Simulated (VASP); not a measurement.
Here is a VASP 6.6.1 calculation.

INCAR

```
PREC = Accurate
ENCUT = 500
EDIFF = 1E-6
ISMEAR = -1
SIGMA = 1.0
LREAL = F
LASPH = T
NELM = 120
ALGO = Normal
ISIF = 2
LWAVE = F
LCHARG = F
GGA = PE
NBANDS = 13
GGA_COMPAT = F
```

File KPOINTS:

```
Automatic mesh
0
Gamma
  17 17 17
```

The input POSCAR:

```
W
1.0
   -1.6293709742      1.6293709742      1.6293709742
    1.6293709742     -1.6293709742      1.6293709742
    1.6293709742      1.6293709742     -1.6293709742
W
1
Direct
    0.0000000000      0.0000000000      0.0000000000
```

Potentials or basis: VASP PAW PBE potentials, release 64 (W_sv).

The run is started by

```console
$ cat potpaw_PBE.64/W_sv/POTCAR > POTCAR
$ mpirun -np 1 vasp_std > vasp.out
```

Estimate the band gap on the k mesh.

zero (bands 7 and 8 overlap by 5.33 eV).

Estimate the pressure.

0.3 GPa.

Caveat: so wide a smearing shifts energies and pressures; spin-orbit coupling is left out, which moves the levels of the heavy elements.

Run time: the PBE single point behind this took 20 s on one MPI rank of Intel Xeon 8481C. The host was shared with other jobs, which can slow a run.
